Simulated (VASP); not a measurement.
# CdS (P6_3mc) in VASP: notebook

The runs below take CdS through single point, with PBE.

Everything below comes from runs of VASP 6.6.1. Logs are shortened: lines on timing, memory, paths and dates and some standing lists are left out, and cuts for length are marked.

## Step 1: The cell of the first run

Symmetry: P6_3mc, No. 186, hexagonal system. The conventional cell has a = 4.150 Å, b = 4.150 Å, c = 6.737 Å, α = 90.00°, β = 90.00°, γ = 120.00°. Within 3.3 Å of Cd (site symmetry 3m) lie 4 S at 2.54 Å. S (site symmetry 3m) has 4 Cd at 2.54 Å within 3.3 Å.

## Step 2: Single point, PBE

The input, INCAR:

```
SYSTEM = CdS
PREC = Accurate
ENCUT = 500
EDIFF = 1E-6
ISMEAR = 0
SIGMA = 0.02
LREAL = .False.
LASPH = .True.
NELM = 120
ALGO = Normal
ISIF = 2
LWAVE = .False.
LCHARG = .False.
GGA = PE
NBANDS = 26
GGA_COMPAT = .False.
```

The input, KPOINTS:

```
Automatic mesh
0
Gamma
  9 9 4
  0 0 0
```

The input, POSCAR:

```
CdS
1.0
    4.1500000000      0.0000000000      0.0000000000
   -2.0750000000      3.5940054257      0.0000000000
    0.0000000000      0.0000000000      6.7370000000
Cd S
2 2
Direct
    0.3333333333      0.6666666667     -0.0010301723
    0.6666666667      0.3333333333      0.4989698277
    0.3333333333      0.6666666667      0.3760301723
    0.6666666667      0.3333333333      0.8760301723
```

Potentials or basis: VASP PAW PBE potentials, release 64 (Cd, S).

On the command line:

```console
cat potpaw_PBE.64/Cd/POTCAR potpaw_PBE.64/S/POTCAR > POTCAR
mpirun -np 1 vasp_std > vasp.out
```

OUTCAR:

```text
SYSTEM = CdS
   PREC = Accurate
   ENCUT = 500
   EDIFF = 1E-6
   ISMEAR = 0
   LREAL = .False.
   LASPH = .True.
   NELM = 120
   ISIF = 2
   GGA = PE

 ion  position               nearest neighbor table
   1  0.333  0.667  0.999-   4 2.54   4 2.54   4 2.54   3 2.54
   2  0.667  0.333  0.499-   3 2.54   3 2.54   3 2.54   4 2.54
   3  0.333  0.667  0.376-   2 2.54   2 2.54   2 2.54   1 2.54
   4  0.667  0.333  0.876-   1 2.54   1 2.54   1 2.54   2 2.54

  LATTYP: Found a hexagonal cell.
 ALAT       =     4.1500000000
 C/A-ratio  =     1.6233734940

  Lattice vectors:

 A1 = (   4.1500000000,   0.0000000000,   0.0000000000)
 A2 = (  -2.0750000000,   3.5940054257,   0.0000000000)
 A3 = (   0.0000000000,   0.0000000000,   6.7370000000)

Analysis of symmetry for initial positions (statically):
=====================================================================
 Subroutine PRICEL returns:
 Original cell was already a primitive cell.

 Routine SETGRP: Setting up the symmetry group for a
 hexagonal supercell.

 Subroutine GETGRP returns: Found 12 space group operations
 (whereof  6 operations were pure point group operations)
 out of a pool of 24 trial point group operations.

The static configuration has the point symmetry C_3v.
 The point group associated with its full space group is C_6v.

Analysis of symmetry for dynamics (positions and initial velocities):
=====================================================================
 Subroutine PRICEL returns:
 Original cell was already a primitive cell.

 Routine SETGRP: Setting up the symmetry group for a
 hexagonal supercell.

 Subroutine GETGRP returns: Found 12 space group operations
 (whereof  6 operations were pure point group operations)
 out of a pool of 24 trial point group operations.

The dynamic configuration has the point symmetry C_3v.
 The point group associated with its full space group is C_6v.

 Subroutine INISYM returns: Found 12 space group operations
 (whereof  6 operations are pure point group operations),
 and found     1 'primitive' translations

----------------------------------------------------------------------------------------

                                     Primitive cell

  volume of cell :     100.4832

  direct lattice vectors                    reciprocal lattice vectors
     4.150000000  0.000000000  0.000000000     0.240963855  0.139120547  0.000000000
    -2.075000000  3.594005426  0.000000000     0.000000000  0.278241094  0.000000000
     0.000000000  0.000000000  6.737000000     0.000000000  0.000000000  0.148434021

  length of vectors
     4.150000000  4.150000000  6.737000000     0.278241094  0.278241094  0.148434021

  position of ions in fractional coordinates (direct lattice)
     0.333333333  0.666666667  0.998969828
     0.666666667  0.333333333  0.498969828
     0.333333333  0.666666667  0.376030172
     0.666666667  0.333333333  0.876030172

  ion indices of the primitive-cell ions
   primitive index   ion index
                 1           1
                 2           2
                 3           3
                 4           4

----------------------------------------------------------------------------------------

 KPOINTS: Automatic mesh

Automatic generation of k-mesh.
 Grid dimensions read from file:
 generate k-points for:    9    9    4

 Generating k-lattice:

  Cartesian coordinates                     Fractional coordinates (reciprocal lattice)
     0.026773762  0.015457839  0.000000000     0.111111111  0.000000000  0.000000000
     0.000000000  0.030915677  0.000000000     0.000000000  0.111111111  0.000000000
     0.000000000  0.000000000  0.037108505     0.000000000  0.000000000  0.250000000

  Length of vectors
     0.030915677  0.030915677  0.037108505

  Shift w.r.t. Gamma in fractional coordinates (k-lattice)
     0.000000000  0.000000000  0.000000000

 Subroutine IBZKPT returns following result:
 ===========================================

 Found     36 irreducible k-points:

 Following reciprocal coordinates:
            Coordinates               Weight
  0.000000  0.000000  0.000000      1.000000
  0.111111 -0.000000  0.000000      6.000000
  0.222222 -0.000000  0.000000      6.000000
  0.333333 -0.000000  0.000000      6.000000
  0.444444 -0.000000  0.000000      6.000000
  0.111111  0.111111  0.000000      6.000000
[... 16 lines left out ...]
  0.333333  0.222222  0.250000     24.000000
  0.333333  0.333333  0.250000      4.000000
 [... further k-points ...]
   k-points           NKPTS =     36   k-points in BZ     NKDIM =     36   number of bands    NBANDS=     26
   number of dos      NEDOS =    301   number of ions     NIONS =      4
   total plane-waves  NPLWV =  45000
   dimension x,y,z NGX =    30 NGY =   30 NGZ =   50
   dimension x,y,z NGXF=    60 NGYF=   60 NGZF=  100
   ions per type =               2   2
   NGX,Y,Z   is equivalent  to a cutoff of  12.02, 12.02, 12.34 a.u.
   NGXF,Y,Z  is equivalent  to a cutoff of  24.04, 24.04, 24.68 a.u.
 SYSTEM =  CdS
   PREC   = accura    normal or accurate (medium, high low for compatibility)
   ISTART =      0    job   : 0-new  1-cont  2-samecut
   ICHARG =      2    charge: 1-file 2-atom 10-const
   ISPIN  =      1    spin polarized calculation?
   LNONCOLLINEAR =      F non collinear calculations
   LSORBIT =      F    spin-orbit coupling
   LASPH  =      T    aspherical Exc in radial PAW
   ENCUT  =  500.0 eV  36.75 Ry    6.06 a.u.   7.57  7.57 12.28*2*pi/ulx,y,z
   NELM   =    120;   NELMIN=  2; NELMDL= -5     # of ELM steps
   EDIFF  = 0.1E-05   stopping-criterion for ELM
   LREAL  =      F    real-space projection
   EDIFFG = 0.1E-04   stopping-criterion for IOM
   NSW    =      0    number of steps for IOM
   IBRION =     -1    ionic relax: 0-MD 1-quasi-New 2-CG
   NFREE  =      0    steps in history (QN), initial steepest desc. (CG)
   ISIF   =      2    stress and relaxation
   ISYM   =      2    0-nonsym 1-usesym 2-fastsym
   POTIM  = 0.5000    time-step for ionic-motion
   TEBEG  =    0.0;   TEEND  =   0.0 temperature during run
   PSTRESS=    0.0 pullay stress
   NELECT =      36.0000    total number of electrons
   NUPDOWN=      -1.0000    fix difference up-down
   EMIN   =  10.00;   EMAX   =-10.00  energy-range for DOS
   EFERMI =   0.00;   METHOD = LEGACY
   ISMEAR =     0;   SIGMA  =   0.02  broadening in eV -4-tet -1-fermi 0-gaus
   EFERMI_NEDOS =   21; number of points for ismear=-14 and -15
   IALGO  =     38    algorithm
   IMIX   =      4    mixing-type and parameters
     AMIX     =   0.40;   BMIX     =  1.00
     AMIX_MAG =   1.60;   BMIX_MAG =  1.00
  volume/ion in A,a.u.               =      25.12       169.52
  Fermi-wavevector in a.u.,A,eV,Ry     =   1.162727  2.197236 18.394190  1.351935
  Thomas-Fermi vector in A             =   2.299285
   LORBIT       =      0    0 simple, 1 ext, 2 COOP (PROOUT), +10 PAW based schemes
   GGA     = PE    functional components
   LHFCALC =     F    Hartree Fock is set to
   AEXX    =    0.0000 exact exchange contribution
   IVDW    =     0    specifies the selected vdW correction
   LEPSILON=     F    determine dielectric tensor
   LRPA    =     F    only Hartree local field effects (RPA)
 non-spin polarized calculation
 Gauss-broadening in eV      SIGMA  =   0.02
  energy-cutoff  :      500.00
  volume of cell :      100.48
 maximum number of plane-waves:      2579
   NGX = 15   NGY = 15   NGZ = 25

 number of electron      35.9999975 magnetization

 Free energy of the ion-electron system (eV)
  ---------------------------------------------------
  ext. energy  EPLUGINS =         0.00000000
  ---------------------------------------------------
  free energy    TOTEN  =       -12.26858104 eV

  energy without entropy =      -12.26858104  energy(sigma->0) =      -12.26858104

 E-fermi :   1.3046     XC(G=0):  -9.0851

 val. band max:        1.2029436693   @ k =   0.0000   0.0000   0.0000
 cond. band min:       2.4058712059   @ k =   0.0000   0.0000   0.0000
 fundamental gap:      1.2029275367
 Fermi energy:         1.3045544966

 k-point     1 :       0.0000    0.0000    0.0000
  band No.  band energies     occupation
      1     -11.0914      2.00000
      2     -10.6697      2.00000
      3      -6.4559      2.00000
      4      -6.4510      2.00000
      5      -6.4510      2.00000
      6      -6.3691      2.00000
[... 18 lines left out ...]
     25       8.7802      0.00000
     26       8.9031      0.00000

 k-point     2 :       0.1111   -0.0000    0.0000
  band No.  band energies     occupation
      1     -11.0486      2.00000
      2     -10.6509      2.00000
      3      -6.4440      2.00000
      4      -6.4333      2.00000
      5      -6.4169      2.00000
      6      -6.3489      2.00000
[... 18 lines left out ...]
     25       8.7891      0.00000
     26       9.0458      0.00000

 k-point     3 :       0.2222   -0.0000    0.0000
  band No.  band energies     occupation
      1     -10.9365      2.00000
      2     -10.6061      2.00000
      3      -6.4063      2.00000
      4      -6.3929      2.00000
      5      -6.3270      2.00000
      6      -6.2813      2.00000
[... 18 lines left out ...]
     25       9.0081      0.00000
     26       9.7573      0.00000

 k-point     4 :       0.3333   -0.0000    0.0000
  band No.  band energies     occupation
      1     -10.7993      2.00000
      2     -10.5642      2.00000
      3      -6.3739      2.00000
      4      -6.3578      2.00000
      5      -6.2357      2.00000
      6      -6.2102      2.00000
[... 18 lines left out ...]
     25       9.5406      0.00000
     26      10.0272      0.00000
[... 496 lines left out ...]
      1     -10.7025      2.00000
      2     -10.5739      2.00000
      3      -6.3463      2.00000
      4      -6.3214      2.00000
      5      -6.2385      2.00000
      6      -6.2155      2.00000
[... 18 lines left out ...]
     25       9.1662      0.00000
     26      10.2251      0.00000

 k-point    23 :       0.3333    0.2222    0.2500
  band No.  band energies     occupation
      1     -10.6259      2.00000
      2     -10.5617      2.00000
      3      -6.3442      2.00000
      4      -6.2912      2.00000
      5      -6.2256      2.00000
      6      -6.1832      2.00000
[... 18 lines left out ...]
     25       9.7940      0.00000
     26      10.4577      0.00000

 k-point    24 :       0.3333    0.3333    0.2500
  band No.  band energies     occupation
      1     -10.5788      2.00000
      2     -10.5788      2.00000
      3      -6.3484      2.00000
      4      -6.2456      2.00000
      5      -6.2456      2.00000
      6      -6.1744      2.00000
[... 18 lines left out ...]
     25      10.5406      0.00000
     26      10.6228      0.00000

 [... further k-points ...]

------------------------ aborting loop because EDIFF is reached ----------------------------------------

  FORCE on cell =-STRESS in cart. coord.  units (eV):
  Direction    XX          YY          ZZ          XY          YZ          ZX
  --------------------------------------------------------------------------------------
  -------------------------------------------------------------------------------------
  Total        1.4759889      1.4759889      1.5578291      0.0000000      0.0000000      0.0000000
  in kB       23.5342461     23.5342461     24.8391661      0.0000000      0.0000000      0.0000000
  external PRESSURE =      23.9692194 kB  Pullay stress =       0.0000000 kB

 VOLUME and BASIS-vectors are now :
 -----------------------------------------------------------------------------
  energy-cutoff  :      500.00
  volume of cell :      100.48
      direct lattice vectors                 reciprocal lattice vectors
     4.150000000  0.000000000  0.000000000     0.240963855  0.139120547  0.000000000
    -2.075000000  3.594005426  0.000000000     0.000000000  0.278241094  0.000000000
     0.000000000  0.000000000  6.737000000     0.000000000  0.000000000  0.148434021

 POSITION                                       TOTAL-FORCE (eV/Angst)
 -----------------------------------------------------------------------------------
     -0.00000      2.39600      6.73006         0.000000      0.000000     -0.000503
      2.07500      1.19800      3.36156        -0.000000     -0.000000     -0.000503
     -0.00000      2.39600      2.53332        -0.000000      0.000000      0.000503
      2.07500      1.19800      5.90182         0.000000     -0.000000      0.000503
 -----------------------------------------------------------------------------------
    total drift:                               -0.000000     -0.000000     -0.001892

  FREE ENERGIE OF THE ION-ELECTRON SYSTEM (eV)
  ---------------------------------------------------
  free  energy   TOTEN  =       -12.2685810386 eV

  energy  without entropy=      -12.2685810386  energy(sigma->0) =      -12.26858104
```

It used 100 s of CPU time on 1 thread of Intel Xeon 8481C, on a shared host.

Results:

```
Free energy            : -12.2686 eV
Pressure               : 2.4 GPa
Band gap on the k mesh : 1.20 eV
```

Levels at points of the mesh, in eV from the valence-band top:
```csv
k point,band 14,band 15,band 16,band 17,band 18,band 19,band 20,band 21,band 22,band 23
"(0.00, 0.00, 0.00)",-0.75,-0.75,-0.04,0.00,0.00,1.20,2.77,6.47,6.47,6.81
"(0.00, 0.00, 0.50)",-2.43,-0.39,-0.39,-0.39,-0.39,2.84,2.84,6.19,6.19,6.82
```

## Step 3: Single point, PBE

The input, INCAR:

```
PREC     = Accurate       # precision mode
ENCUT    = 500            # plane-wave cutoff, eV
EDIFF    = 1E-6           # SCF threshold, eV
ISMEAR   = 0              # smearing method
SIGMA    = 0.02           # smearing width, eV
LREAL    = False          # projectors in reciprocal space
LASPH    = True           # aspherical terms in the spheres
NELM     = 120            # most SCF steps
ALGO     = Normal         # electronic algorithm
ISIF     = 2              # what is computed and relaxed
LWAVE    = False          # write WAVECAR
LCHARG   = False          # write CHGCAR
GGA      = PE             # functional
NBANDS   = 26             # bands
GGA_COMPAT= False
```

The input, KPOINTS:

```
regular mesh
0
Gamma
  9 9 4
```

POSCAR is that of step 2.

Potentials or basis: VASP PAW PBE potentials, release 64 (Cd, S).

On the command line:

```console
cat potpaw_PBE.64/Cd/POTCAR potpaw_PBE.64/S/POTCAR > POTCAR
mpirun -np 1 vasp_std > vasp.out
```

OUTCAR:

```text
PREC = Accurate
   ENCUT = 500
   EDIFF = 1E-6
   ISMEAR = 0
   LREAL = False
   LASPH = True
   NELM = 120
   ISIF = 2
   GGA = PE

 ion  position               nearest neighbor table
   1  0.333  0.667  0.999-   4 2.54   4 2.54   4 2.54   3 2.54
   2  0.667  0.333  0.499-   3 2.54   3 2.54   3 2.54   4 2.54
   3  0.333  0.667  0.376-   2 2.54   2 2.54   2 2.54   1 2.54
   4  0.667  0.333  0.876-   1 2.54   1 2.54   1 2.54   2 2.54

  LATTYP: Found a hexagonal cell.
[... 896 lines left out ...]
  FORCE on cell =-STRESS in cart. coord.  units (eV):
  Direction    XX          YY          ZZ          XY          YZ          ZX
  --------------------------------------------------------------------------------------
  -------------------------------------------------------------------------------------
  Total        1.4759889      1.4759889      1.5578291      0.0000000      0.0000000      0.0000000
  in kB       23.5342461     23.5342461     24.8391661      0.0000000      0.0000000      0.0000000
  external PRESSURE =      23.9692194 kB  Pullay stress =       0.0000000 kB

 VOLUME and BASIS-vectors are now :
 -----------------------------------------------------------------------------
  energy-cutoff  :      500.00
  volume of cell :      100.48
      direct lattice vectors                 reciprocal lattice vectors
     4.150000000  0.000000000  0.000000000     0.240963855  0.139120547  0.000000000
    -2.075000000  3.594005426  0.000000000     0.000000000  0.278241094  0.000000000
     0.000000000  0.000000000  6.737000000     0.000000000  0.000000000  0.148434021

 POSITION                                       TOTAL-FORCE (eV/Angst)
 -----------------------------------------------------------------------------------
     -0.00000      2.39600      6.73006         0.000000      0.000000     -0.000503
      2.07500      1.19800      3.36156        -0.000000     -0.000000     -0.000503
     -0.00000      2.39600      2.53332        -0.000000      0.000000      0.000503
      2.07500      1.19800      5.90182         0.000000     -0.000000      0.000503
 -----------------------------------------------------------------------------------
    total drift:                               -0.000000     -0.000000     -0.001892

  FREE ENERGIE OF THE ION-ELECTRON SYSTEM (eV)
  ---------------------------------------------------
  free  energy   TOTEN  =       -12.2685810386 eV

  energy  without entropy=      -12.2685810386  energy(sigma->0) =      -12.26858104
```

OSZICAR:

```text
N       E                     dE             d eps       ncg     rms          rms(c)
DAV:   1     0.240902140531E+03    0.24090E+03   -0.17149E+04  1872   0.123E+03
DAV:   2    -0.264427154980E+00   -0.24117E+03   -0.23289E+03  2072   0.314E+02
DAV:   3    -0.132151836813E+02   -0.12951E+02   -0.12871E+02  2232   0.729E+01
DAV:   4    -0.133541895651E+02   -0.13901E+00   -0.13886E+00  2170   0.717E+00
DAV:   5    -0.133562954882E+02   -0.21059E-02   -0.21057E-02  2190   0.889E-01    0.112E+01
DAV:   6    -0.122914889284E+02    0.10648E+01   -0.19055E+00  2472   0.142E+01    0.885E+00
DAV:   7    -0.122725383054E+02    0.18951E-01   -0.72920E-01  1956   0.454E+00    0.397E+00
DAV:   8    -0.122694713759E+02    0.30669E-02   -0.87450E-02  2036   0.293E+00    0.543E-01
DAV:   9    -0.122682312976E+02    0.12401E-02   -0.14613E-02  2074   0.150E+00    0.156E-01
DAV:  10    -0.122684251538E+02   -0.19386E-03   -0.12351E-03  2016   0.357E-01    0.115E-01
DAV:  11    -0.122685742688E+02   -0.14911E-03   -0.28285E-04  2092   0.117E-01    0.853E-02
DAV:  12    -0.122685767979E+02   -0.25291E-05   -0.14873E-04  1966   0.911E-02    0.162E-02
DAV:  13    -0.122685802949E+02   -0.34970E-05   -0.17817E-05  2190   0.266E-02    0.642E-03
DAV:  14    -0.122685810386E+02   -0.74368E-06   -0.24875E-06  1646   0.143E-02
   1 F= -.12268581E+02 E0= -.12268581E+02  d E =-.429487E-15
```

stdout:

```text
POSCAR found type information on POSCAR CdS
 POSCAR found :  2 types and       4 ions
 scaLAPACK will be used
 LDA part: xc-table for (Slater+PW92), standard interpolation
 POSCAR, INCAR and KPOINTS ok, starting setup
 FFT: planning ... GRIDC
 FFT: planning ... GRID_SOFT
 FFT: planning ... GRID
 WAVECAR not read
 entering main loop
```

Run time: 2.7 min. Hardware: 1 thread of Intel Xeon 8481C, shared host; peak memory 0.24 GiB.

What came out:

- Free energy: -12.2686 eV
- Pressure: 2.4 GPa
- Band gap on the k mesh: 1.20 eV

Levels at points of the mesh, in eV from the valence-band top:
```csv
k point,band 14,band 15,band 16,band 17,band 18,band 19,band 20,band 21,band 22,band 23
"(0.00, 0.00, 0.00)",-0.75,-0.75,-0.04,0.00,0.00,1.20,2.77,6.47,6.47,6.81
"(0.00, 0.00, 0.50)",-2.43,-0.39,-0.39,-0.39,-0.39,2.84,2.84,6.19,6.19,6.82
```
